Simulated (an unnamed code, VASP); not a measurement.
**Two plane-wave programs on SiO2**

File INCAR:

```
PREC = Accurate
ENCUT = 600
EDIFF = 1E-6
ISMEAR = 0
SIGMA = 0.05
LREAL = False
LASPH = True
NELM = 120
ALGO = Normal
ISIF = 2
LWAVE = False
LCHARG = False
GGA = PE
IVDW = 12
NBANDS = 34
GGA_COMPAT = False
```

KPOINTS

```
Automatic mesh
0
Gamma
  6 6 4
```

The input POSCAR:

```
SiO2
1.0
    4.4257334947     -0.2458740830      0.0000000000
   -2.4257999494      3.9557346783      0.0000000000
    0.0000000000      0.0000000000      5.4226224950
Si O
3 6
Direct
    0.4662493943      0.0000000000      0.6666666667
    0.0000000000      0.4662493943      0.3333333333
    0.5337506057      0.5337506057      0.0000000000
    0.2737061067      0.4101938265      0.2200185250
    0.5898061735      0.8635122802      0.8866851916
    0.1364877198      0.7262938933      0.5533518583
    0.4101938265      0.2737061067      0.7799814750
    0.8635122802      0.5898061735      0.1133148084
    0.7262938933      0.1364877198      0.4466481417
```

Input for the unnamed code:

```yaml
crystal:
  lattice:
    - [4.4257334947, -0.245874083, 0.0]
    - [-2.4257999494, 3.9557346783, 0.0]
    - [0.0, 0.0, 5.422622495]
  atoms:
    - { symbol: Si, position: [0.4662493943, 0.0, 0.6666666667] }
    - { symbol: Si, position: [0.0, 0.4662493943, 0.3333333333] }
    - { symbol: Si, position: [0.5337506057, 0.5337506057, 0.0] }
    - { symbol: O, position: [0.2737061067, 0.4101938265, 0.220018525] }
    - { symbol: O, position: [0.5898061735, 0.8635122802, 0.8866851916] }
    - { symbol: O, position: [0.1364877198, 0.7262938933, 0.5533518583] }
    - { symbol: O, position: [0.4101938265, 0.2737061067, 0.779981475] }
    - { symbol: O, position: [0.8635122802, 0.5898061735, 0.1133148084] }
    - { symbol: O, position: [0.7262938933, 0.1364877198, 0.4466481417] }
basis:
  ecutwfc: 520.0
kpoints:
  mp_grid: { grid: [6, 6, 4] }
hamiltonian:
  xc: pbe
  pseudopotentials: { kind: paw, paw: { folder: soft_1 } }
  dispersion: d3bj
scf:
  occupations: { method: gaussian, width: 0.05 }
output:
  forces: true
  stress: true
  eigenvalues: true
```

Change from the starting cell: engineering shear strain xy -0.1000, equal normal strain along x and y -0.1000.

Alike in both runs: task single point; functional PBE; dispersion D3(BJ); k mesh 6 × 6 × 4; occupations gaussian, width 0.05 eV; no spin polarisation.

```csv
,VASP,unnamed code
version,VASP 6.6.1,unnamed code
potentials or method,"VASP PAW PBE potentials, release 64 (Si, O)","scalar-relativistic, plane waves, PAW"
plane-wave cutoff (eV),600,520
valence electrons in the cell,48,48
```

```tsv
	VASP	unnamed code	unnamed code less VASP
gap on the k mesh at the Fermi level (eV)	7.01	7.00	-0.006
least direct gap on the mesh (eV)	7.33	7.32	-0.013
pressure (GPa)	61.7	62.0	+0.34
traceless stress, the component that is largest in VASP (GPa)	19.71	19.76	+0.048
rms of the force components (eV/Å)	3.545	3.566	+0.0210
```

Atom by atom the forces differ by 0.028 eV/Å (rms over components). Both programs put the cell under a high pressure, so it lies far from rest at this level.

Noted on VASP's run: the cell as given lies far from equilibrium.

Run times:

- unnamed code: 35 s of wall time on 2 threads of an Arm Neoverse N1, started by `dft run input.yaml --threads 2 --pin off --max-ram 4096MiB --backend cpu --events-out ev --progress --plain --runs-dir out`.

Each run was timed once on a shared host, so it is rough. A run may also have computed things that aren't shown. The unnamed code was a development build.
